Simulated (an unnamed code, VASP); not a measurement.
# CdS in VASP and in the unnamed code

INCAR

```
ALGO = Normal ; EDIFF = 1E-6
EDIFFG = -0.002 ; ENCUT = 520
IBRION = 2 ; ISIF = 2
ISMEAR = 0 ; LASPH = T
LCHARG = F ; LREAL = F
LWAVE = F ; NELM = 80
NSW = 60 ; PREC = Accurate
SIGMA = 0.02
```

KPOINTS

```
k-points
0
Gamma
  8 8 8
```

POSCAR

```
CdS
1.0
    0.0000000000      2.9393400439      2.9393400439
    2.9393400439      0.0000000000      2.9393400439
    2.9393400439      2.9393400439      0.0000000000
Cd S
1 1
Direct
    0.0000000000      0.0000000000      0.0000000000
    0.7500000000      0.7500000000      0.7500000000
```

Input for the unnamed code:

```yaml
crystal:
  lattice:
    - [0.0, 2.9393400439, 2.9393400439]
    - [2.9393400439, 0.0, 2.9393400439]
    - [2.9393400439, 2.9393400439, 0.0]
  atoms:
    - { symbol: Cd, position: [0.0, 0.0, 0.0] }
    - { symbol: S, position: [0.75, 0.75, 0.75] }
basis:
  ecutwfc: 420
kpoints:
  mp_grid: { grid: [8, 8, 8] }
hamiltonian:
  xc: lda
  pseudopotentials: { kind: paw, paw: { folder: soft_1 } }
scf:
  occupations: { method: gaussian, width: 0.02 }
output:
  forces: true
  stress: true
  eigenvalues: true
relax:
  adjacent_minimum: "off"
  f_tol: 0.002
  max_steps: 40
```

Change from the starting cell: strained cell.

Alike in both runs: task relaxation of the atoms; functional LDA; k mesh 8 × 8 × 8; occupations gaussian, width 0.02 eV; no spin polarisation.

```csv
,VASP,unnamed code
version,VASP 6.6.1,unnamed code
potentials or method,"VASP PAW LDA potentials, release 64 (Cd, S), cutoff 520 eV","scalar-relativistic, plane waves, PAW"
valence electrons in the cell,18,26
```

```tsv
	VASP	unnamed code	unnamed code less VASP
gap on the k mesh at the Fermi level, each at its own relaxed structure (eV)	0.84	0.81	-0.027
```

LDA's correlation is that of Perdew and Zunger in VASP and of Perdew and Wang (1992) in the unnamed code. VASP's potentials hold 18 valence electrons a cell and the unnamed code's 26, so a difference there can come from the potentials and not from the codes. The unnamed code's warnings: stress scf threshold loose.

Noted on VASP's run: the relaxation stopped at its first step, so nothing moved.

Time and hardware:

|  | VASP | unnamed code |
| --- | --- | --- |
| wall time | not given | 1.7 s |
| run on | 1 core | 2 threads |
| processor | Intel Xeon 8259CL | Intel Xeon Platinum 8259CL (Skylake/Cascade Lake) |
| launch command | `mpirun -np 1 vasp_std > vasp.out` | `dft run input.yaml --threads 2 --pin off --max-ram 6144MiB --backend cpu --events-out ev --progress --plain --runs-dir out` |

Each run was timed once on a host shared with other jobs, which can slow it. The unnamed code's time covers its whole relaxation. The unnamed code was a development build. These times show the scale of the cost.
